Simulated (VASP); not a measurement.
# Ba (C2/c) in VASP: further runs

Ba is run at these levels: BLYP; tasks: single point.

All numbers are computed with VASP 6.6.1; they aren't measurements. Logs are shortened: lines on timing, memory, paths and dates and some standing lists are left out, and cuts for length are marked.

## Step 1: The cell of the first run

The typed cell holds 2 atoms: a = 5.949 Å, b = 5.949 Å, c = 5.952 Å, α = 97.28°, β = 97.28°, γ = 138.31°.

## Step 2: Single point, BLYP

INCAR

```
SYSTEM = Ba
  PREC = Accurate
  ENCUT = 520
  EDIFF = 1E-6
  ISMEAR = -1
  SIGMA = 0.1
  LREAL = .False.
  LASPH = .True.
  NELM = 100
  ALGO = Normal
  ISIF = 2
  LWAVE = .False.
  LCHARG = .False.
  GGA = B5
  ALDAX = 1.0
  AGGAX = 1.0
  AGGAC = 1.0
  ALDAC = 0.0
  NBANDS = 17
  ISYM = 0
```

KPOINTS

```
regular mesh
0
Gamma
  8 8 6
  0 0 0
```

POSCAR

```
Ba
1.0
   -3.9313605000      3.9305800187      2.1165753596
    3.9305800187     -3.9313605000      2.1165753596
    3.9332622787      3.9332622787     -2.1180048127
Ba
2
Direct
    0.9999757319      0.0000242681      0.0000000000
    0.7500242681      0.2499757319      0.5000000000
```

Potentials or basis: VASP PAW PBE potentials, release 64 (Ba_sv).

The run is started by

```console
$ cat potpaw_PBE.64/Ba_sv/POTCAR > POTCAR
$ mpirun -np 1 vasp_std > vasp.out
```

OUTCAR:

```text
SYSTEM = Ba
   PREC = Accurate
   ENCUT = 520
   EDIFF = 1E-6
   ISMEAR = -1
   LREAL = .False.
   LASPH = .True.
   NELM = 100
   ISIF = 2
   GGA = B5
   ISYM = 0

 ion  position               nearest neighbor table
   1  1.000  0.000  0.000-   2 4.07   2 4.07   2 4.07   2 4.07
   2  0.750  0.250  0.500-   1 4.07   1 4.07   1 4.07   1 4.07

IMPORTANT INFORMATION: All symmetrisations will be switched off!
NOSYMM: (Re-)initialisation of all symmetry stuff for point group C_1.

----------------------------------------------------------------------------------------

                                     Primitive cell

  volume of cell :     130.8890

  direct lattice vectors                    reciprocal lattice vectors
    -3.931360500  3.930580019  2.116575360     0.000012182  0.127207242  0.236254119
     3.930580019 -3.931360500  2.116575360     0.127207242  0.000012182  0.236254119
     3.933262279  3.933262279 -2.118004813     0.127133563  0.127133563  0.000046880

  length of vectors
     5.948524684  5.948524684  5.952062558     0.268323855  0.268323855  0.179794015

  position of ions in fractional coordinates (direct lattice)
     0.999975732  0.000024268  1.000000000
     0.750024268  0.249975732  0.500000000

  ion indices of the primitive-cell ions
   primitive index   ion index
                 1           1
                 2           2

----------------------------------------------------------------------------------------

 KPOINTS: regular mesh

Automatic generation of k-mesh.
 Grid dimensions read from file:
 generate k-points for:    8    8    6

 Generating k-lattice:

  Cartesian coordinates                     Fractional coordinates (reciprocal lattice)
     0.000001523  0.015900905  0.029531765     0.125000000 -0.000000000  0.000000000
     0.015900905  0.000001523  0.029531765    -0.000000000  0.125000000  0.000000000
     0.021188927  0.021188927  0.000007813    -0.000000000 -0.000000000  0.166666667

  Length of vectors
     0.033540482  0.033540482  0.029965669

  Shift w.r.t. Gamma in fractional coordinates (k-lattice)
     0.000000000  0.000000000  0.000000000

 Subroutine IBZKPT returns following result:
 ===========================================

 Found    196 irreducible k-points:

 Following reciprocal coordinates:
            Coordinates               Weight
  0.000000  0.000000  0.000000      1.000000
  0.125000 -0.000000  0.000000      2.000000
  0.000000 -0.125000 -0.000000      2.000000
  0.250000 -0.000000  0.000000      2.000000
  0.000000 -0.250000 -0.000000      2.000000
  0.375000  0.000000  0.000000      2.000000
[... 16 lines left out ...]
  0.375000  0.250000  0.000000      2.000000
 -0.250000 -0.375000 -0.000000      2.000000
 [... further k-points ...]
   k-points           NKPTS =    196   k-points in BZ     NKDIM =    196   number of bands    NBANDS=     17
   number of dos      NEDOS =    301   number of ions     NIONS =      2
   total plane-waves  NPLWV = 110592
   dimension x,y,z NGX =    48 NGY =   48 NGZ =   48
   dimension x,y,z NGXF=    96 NGYF=   96 NGZF=   96
   ions per type =               2
   NGX,Y,Z   is equivalent  to a cutoff of  13.41, 13.41, 13.41 a.u.
   NGXF,Y,Z  is equivalent  to a cutoff of  26.83, 26.83, 26.81 a.u.
 SYSTEM =  Ba
   PREC   = accura    normal or accurate (medium, high low for compatibility)
   ISTART =      0    job   : 0-new  1-cont  2-samecut
   ICHARG =      2    charge: 1-file 2-atom 10-const
   ISPIN  =      1    spin polarized calculation?
   LNONCOLLINEAR =      F non collinear calculations
   LSORBIT =      F    spin-orbit coupling
   LASPH  =      T    aspherical Exc in radial PAW
   ENCUT  =  520.0 eV  38.22 Ry    6.18 a.u.  11.06 11.06 11.07*2*pi/ulx,y,z
   NELM   =    100;   NELMIN=  2; NELMDL= -5     # of ELM steps
   EDIFF  = 0.1E-05   stopping-criterion for ELM
   LREAL  =      F    real-space projection
   EDIFFG = 0.1E-04   stopping-criterion for IOM
   NSW    =      0    number of steps for IOM
   IBRION =     -1    ionic relax: 0-MD 1-quasi-New 2-CG
   NFREE  =      0    steps in history (QN), initial steepest desc. (CG)
   ISIF   =      2    stress and relaxation
   ISYM   =      0    0-nonsym 1-usesym 2-fastsym
   POTIM  = 0.5000    time-step for ionic-motion
   TEBEG  =    0.0;   TEEND  =   0.0 temperature during run
   PSTRESS=    0.0 pullay stress
   NELECT =      20.0000    total number of electrons
   NUPDOWN=      -1.0000    fix difference up-down
   EMIN   =  10.00;   EMAX   =-10.00  energy-range for DOS
   EFERMI =   0.00;   METHOD = LEGACY
   ISMEAR =    -1;   SIGMA  =   0.10  broadening in eV -4-tet -1-fermi 0-gaus
   EFERMI_NEDOS =   21; number of points for ismear=-14 and -15
   IALGO  =     38    algorithm
   IMIX   =      4    mixing-type and parameters
     AMIX     =   0.40;   BMIX     =  1.00
     AMIX_MAG =   1.60;   BMIX_MAG =  1.00
  volume/ion in A,a.u.               =      65.44       441.64
  Fermi-wavevector in a.u.,A,eV,Ry     =   0.875220  1.653925 10.422192  0.766009
  Thomas-Fermi vector in A             =   1.994860
   LORBIT       =      0    0 simple, 1 ext, 2 COOP (PROOUT), +10 PAW based schemes
   GGA     = B5    functional components
   LHFCALC =     F    Hartree Fock is set to
   AEXX    =    0.0000 exact exchange contribution
   IVDW    =     0    specifies the selected vdW correction
   LEPSILON=     F    determine dielectric tensor
   LRPA    =     F    only Hartree local field effects (RPA)
 non-spin polarized calculation
  energy-cutoff  :      520.00
  volume of cell :      130.89
 maximum number of plane-waves:      3549
 NGX is ok and might be reduce to    48

 number of electron      19.9999999 magnetization

 Free energy of the ion-electron system (eV)
  ---------------------------------------------------
  ext. energy  EPLUGINS =         0.00000000
  ---------------------------------------------------
  free energy    TOTEN  =        -2.17141949 eV

  energy without entropy =       -2.07839994  energy(sigma->0) =       -2.12490972

 E-fermi :   1.9369     XC(G=0):  -6.7994

 val. band max:        1.9071694219   @ k =  -0.2500   0.5000   0.3333
 cond. band min:       1.9482987990   @ k =  -0.2500  -0.2500   0.3333
 fundamental gap:      0.0411293772
 Fermi energy:         1.9368999245

 k-point     1 :       0.0000    0.0000    0.0000
  band No.  band energies     occupation
      1     -27.1960      2.00000
      2     -27.1099      2.00000
      3     -12.6203      2.00000
      4     -12.6198      2.00000
      5     -12.1913      2.00000
      6     -12.1853      2.00000
[... 9 lines left out ...]
     16       4.8068      0.00000
     17       4.8070      0.00000

 k-point     2 :       0.1250   -0.0000    0.0000
  band No.  band energies     occupation
      1     -27.1895      2.00000
      2     -27.1089      2.00000
      3     -12.6145      2.00000
      4     -12.5950      2.00000
      5     -12.2553      2.00000
      6     -12.2458      2.00000
[... 9 lines left out ...]
     16       4.8223      0.00000
     17       4.9792      0.00000

 k-point     3 :       0.0000   -0.1250   -0.0000
  band No.  band energies     occupation
      1     -27.1895      2.00000
      2     -27.1089      2.00000
      3     -12.6145      2.00000
      4     -12.5950      2.00000
      5     -12.2553      2.00000
      6     -12.2458      2.00000
[... 9 lines left out ...]
     16       4.8223      0.00000
     17       4.9792      0.00000

 k-point     4 :       0.2500   -0.0000    0.0000
  band No.  band energies     occupation
      1     -27.1730      2.00000
      2     -27.1072      2.00000
      3     -12.6008      2.00000
      4     -12.5433      2.00000
      5     -12.4021      2.00000
      6     -12.3669      2.00000
[... 9 lines left out ...]
     16       4.1685      0.00000
     17       4.4516      0.00000

 k-point     5 :       0.0000   -0.2500   -0.0000
  band No.  band energies     occupation
      1     -27.1730      2.00000
      2     -27.1072      2.00000
      3     -12.6008      2.00000
      4     -12.5433      2.00000
      5     -12.4021      2.00000
      6     -12.3669      2.00000
[... 9 lines left out ...]
     16       4.1685      0.00000
     17       4.4516      0.00000

 k-point     6 :       0.3750    0.0000    0.0000
  band No.  band energies     occupation
      1     -27.1548      2.00000
      2     -27.1070      2.00000
      3     -12.5868      2.00000
      4     -12.5799      2.00000
      5     -12.5280      2.00000
      6     -12.3937      2.00000
[... 9 lines left out ...]
     16       4.6522      0.00000
     17       5.1909      0.00000
[... 281 lines left out ...]
 k-point    21 :      -0.1250    0.1250    0.0000
  band No.  band energies     occupation
      1     -27.1927      2.00000
      2     -27.1132      2.00000
      3     -12.6059      2.00000
      4     -12.6059      2.00000
      5     -12.2186      2.00000
      6     -12.1843      2.00000
[... 9 lines left out ...]
     16       4.8906      0.00000
     17       4.9079      0.00000

 k-point    22 :       0.2500    0.2500    0.0000
  band No.  band energies     occupation
      1     -27.1462      2.00000
      2     -27.1080      2.00000
      3     -12.6499      2.00000
      4     -12.5767      2.00000
      5     -12.5078      2.00000
      6     -12.4637      2.00000
[... 9 lines left out ...]
     16       4.7587      0.00000
     17       5.1317      0.00000

 k-point    23 :       0.3750    0.2500    0.0000
  band No.  band energies     occupation
      1     -27.1432      2.00000
      2     -27.1186      2.00000
      3     -12.6197      2.00000
      4     -12.5406      2.00000
      5     -12.5034      2.00000
      6     -12.4077      2.00000
[... 9 lines left out ...]
     16       4.4607      0.00000
     17       4.6957      0.00000

 k-point    24 :      -0.2500   -0.3750   -0.0000
  band No.  band energies     occupation
      1     -27.1432      2.00000
      2     -27.1186      2.00000
      3     -12.6197      2.00000
      4     -12.5406      2.00000
      5     -12.5034      2.00000
      6     -12.4077      2.00000
[... 9 lines left out ...]
     16       4.4607      0.00000
     17       4.6957      0.00000

 [... further k-points ...]

------------------------ aborting loop because EDIFF is reached ----------------------------------------

  FORCE on cell =-STRESS in cart. coord.  units (eV):
  Direction    XX          YY          ZZ          XY          YZ          ZX
  --------------------------------------------------------------------------------------
  -------------------------------------------------------------------------------------
  Total        0.0441556      0.0441680      0.0354002      0.0026643     -0.0017367     -0.0017356
  in kB        0.5404968      0.5406481      0.4333245      0.0326130     -0.0212590     -0.0212447
  external PRESSURE =       0.5048232 kB  Pullay stress =       0.0000000 kB

 VOLUME and BASIS-vectors are now :
 -----------------------------------------------------------------------------
  energy-cutoff  :      520.00
  volume of cell :      130.89
      direct lattice vectors                 reciprocal lattice vectors
    -3.931360500  3.930580019  2.116575360     0.000012182  0.127207242  0.236254119
     3.930580019 -3.931360500  2.116575360     0.127207242  0.000012182  0.236254119
     3.933262279  3.933262279 -2.118004813     0.127133563  0.127133563  0.000046880

 POSITION                                       TOTAL-FORCE (eV/Angst)
 -----------------------------------------------------------------------------------
     -3.93117      3.93039      2.11658        -0.000465      0.000467     -0.000001
      0.00056      3.93192      1.05757         0.000465     -0.000467      0.000001
 -----------------------------------------------------------------------------------
    total drift:                               -0.000010     -0.000002      0.000002

  FREE ENERGIE OF THE ION-ELECTRON SYSTEM (eV)
  ---------------------------------------------------
  free  energy   TOTEN  =        -2.1714194941 eV

  energy  without entropy=       -2.0783999415  energy(sigma->0) =       -2.12490972
```

Wall time 3 min (1 thread of Intel Xeon 6975P-C (Granite Rapids), shared host); peak memory 0.57 GiB.

Results:

| Quantity | Value |
| --- | --- |
| Free energy | -2.1714 eV |
| Pressure | 0.1 GPa |
| Band gap on the k mesh | zero (bands 10 and 11 overlap by 0.15 eV) |

Levels at points of the mesh, in eV from the Fermi level:
| k point | band 6 | band 7 | band 8 | band 9 | band 10 | band 11 | band 12 | band 13 | band 14 | band 15 |
| --- | --- | --- | --- | --- | --- | --- | --- | --- | --- | --- |
| (0.00, 0.00, 0.00) | -14.12 | -14.10 | -14.10 | -2.54 | -0.73 | 0.30 | 0.40 | 0.95 | 2.77 | 2.77 |
| (0.50, 0.00, 0.00) | -14.29 | -14.24 | -14.07 | -0.61 | -0.38 | 0.27 | 0.81 | 1.23 | 1.73 | 1.75 |
| (0.00, 0.50, 0.00) | -14.29 | -14.24 | -14.07 | -0.61 | -0.38 | 0.27 | 0.81 | 1.23 | 1.73 | 1.75 |
| (0.50, 0.50, 0.00) | -14.35 | -14.10 | -14.10 | -1.05 | -1.04 | 0.58 | 0.58 | 1.37 | 1.37 | 2.00 |
| (0.00, 0.00, 0.50) | -14.35 | -14.10 | -14.10 | -1.05 | -1.05 | 0.58 | 0.58 | 1.37 | 1.37 | 2.00 |
| (0.50, 0.00, 0.50) | -14.29 | -14.24 | -14.07 | -0.61 | -0.38 | 0.27 | 0.81 | 1.23 | 1.73 | 1.75 |
| (0.00, 0.50, 0.50) | -14.29 | -14.24 | -14.07 | -0.61 | -0.38 | 0.27 | 0.81 | 1.23 | 1.73 | 1.75 |
| (0.50, 0.50, 0.50) | -14.13 | -14.05 | -14.05 | -0.80 | -0.80 | 0.89 | 0.89 | 0.98 | 0.98 | 2.53 |

Caveat: the PAW data sets were made with another functional, which shifts forces and pressure a little; spin-orbit coupling is left out, which moves the levels of the heavy elements.

## Step 3: Single point, BLYP (65.44 Å³/atom)

INCAR

```
SYSTEM = Ba
PREC     = Accurate       ! precision mode
ENCUT    = 520            ! plane-wave cutoff, eV
EDIFF    = 1E-7           ! SCF threshold, eV
ISMEAR   = -1             ! smearing method
SIGMA    = 0.1            ! smearing width, eV
LREAL    = .False.        ! projectors in reciprocal space
LASPH    = .True.         ! aspherical terms in the spheres
NELM     = 100            ! most SCF steps
ALGO     = Normal         ! electronic algorithm
ISIF     = 2              ! what is computed and relaxed
LWAVE    = .False.        ! write WAVECAR
LCHARG   = .True.         ! write CHGCAR
GGA      = B5             ! functional
ALDAX    = 1.0          
AGGAX    = 1.0          
AGGAC    = 1.0          
ALDAC    = 0.0          
LELF     = .True.         ! ELF
LVHAR    = .True.       
NBANDS   = 17             ! bands
```

KPOINTS

```
Automatic mesh
0
Gamma
  10 10 7
  0 0 0
```

POSCAR is that of step 2.

Potentials or basis: VASP PAW PBE potentials, release 64 (Ba_sv).

The run is started by

```console
$ cat potpaw_PBE.64/Ba_sv/POTCAR > POTCAR
$ mpirun -np 1 vasp_std > vasp.out
```

Wall time 4.2 min (1 thread of Intel Xeon 6975P-C (Granite Rapids), shared host); peak memory 0.57 GiB.

It converged, with:

```
Free energy            : -2.1719 eV
Pressure               : 0.1 GPa
Band gap on the k mesh : zero (bands 10 and 11 overlap by 0.16 eV)
```

Levels at points of the mesh, in eV from the Fermi level:
```tsv
k point	band 7	band 8	band 9	band 10	band 11	band 12	band 13	band 14
(0.00, 0.00, 0.00)	-14.10	-14.10	-2.54	-0.72	0.30	0.40	0.96	2.77
(0.50, 0.00, 0.00)	-14.24	-14.07	-0.61	-0.38	0.27	0.81	1.24	1.73
(0.50, 0.50, 0.00)	-14.10	-14.09	-1.04	-1.04	0.58	0.59	1.37	1.37
```

Caveat: the PAW data sets were made with another functional, which shifts forces and pressure a little; spin-orbit coupling is left out, which moves the levels of the heavy elements.

The gap in the log of VASP goes by the Fermi energy; the results here count the filled bands.